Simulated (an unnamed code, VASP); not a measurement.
Cu2H3: VASP beside the unnamed code

The input INCAR:

```
PREC = Accurate
ENCUT = 600
EDIFF = 1E-7
ISMEAR = 0
SIGMA = 0.1
LREAL = False
LASPH = True
NELM = 80
ALGO = Normal
ISIF = 3
LWAVE = False
LCHARG = False
GGA = PE
IBRION = 2
NSW = 90
EDIFFG = -0.04
```

File KPOINTS:

```
Automatic mesh
0
Gamma
  6 6 4
```

Contents of POSCAR:

```
Cu2H3
1.0
    3.6026154000      0.0000000000      0.0000000000
    0.0000000000      3.6026154000      0.0000000000
    0.0000000000      0.0000000000      4.6011904200
Cu H
2 3
Direct
    0.0000000000      0.5000000000      0.5000000000
    0.5000000000      0.0000000000      0.5000000000
    0.0000000000      0.5000000000      0.0000000000
    0.5000000000      0.0000000000      0.0000000000
    0.5000000000      0.5000000000      0.5000000000
```

Input for the unnamed code:

```yaml
crystal:
  lattice:
    - [3.6026154, 0.0, 0.0]
    - [0.0, 3.6026154, 0.0]
    - [0.0, 0.0, 4.60119042]
  atoms:
    - { symbol: Cu, position: [0.0, 0.5, 0.5] }
    - { symbol: Cu, position: [0.5, 0.0, 0.5] }
    - { symbol: H, position: [0.0, 0.5, 0.0] }
    - { symbol: H, position: [0.5, 0.0, 0.0] }
    - { symbol: H, position: [0.5, 0.5, 0.5] }
basis:
  ecutwfc: 420
kpoints:
  mp_grid: { grid: [6, 6, 4] }
hamiltonian:
  xc: pbe
scf:
  occupations: { method: gaussian, width: 0.1 }
  lower_state_search: "off"
output:
  forces: true
  stress: true
  eigenvalues: true
relax:
  adjacent_minimum: "off"
  f_tol: 0.04
  max_steps: 70
  cell: { stress_tol: 0.4 }
```

Alike in both runs: task relaxation of cell and atoms; functional PBE; k mesh 6 × 6 × 4; occupations gaussian, width 0.1 eV; no spin polarisation.

|  | VASP | unnamed code |
| --- | --- | --- |
| version | VASP 6.6.1 | unnamed code |
| potentials or method | VASP PAW PBE potentials, release 64 (Cu, H), cutoff 600 eV | scalar-relativistic, plane waves, PAW |
| valence electrons in the cell | 25 | 41 |

```tsv
	VASP	unnamed code	unnamed code less VASP
gap on the k mesh at the Fermi level, each at its own relaxed structure (eV)	none	none	-
relaxed volume (Å³/atom)	8.70	8.70	+0.001
relaxed length of the cell vector where the two differ most in proportion (Å)	3.162	3.155	-0.0071
```

A gap of «none» marks a metal or a gap that the smearing closes. VASP's potentials hold 25 valence electrons a cell and the unnamed code's 41, so a difference there can come from the potentials and not from the codes.

Noted on VASP's run: the volume moved by over 15 %.

Run times:

- unnamed code: 28 s of wall time on 1 thread of an Arm Neoverse V2, started by `dft run input.yaml --threads 1 --pin off --max-ram 2560MiB --backend cpu --events-out ev --progress --plain --runs-dir out`.

Each time is that of a single run on a shared host, so it is rough. The unnamed code's time covers its whole relaxation, of 11 steps. The unnamed code was a development build.
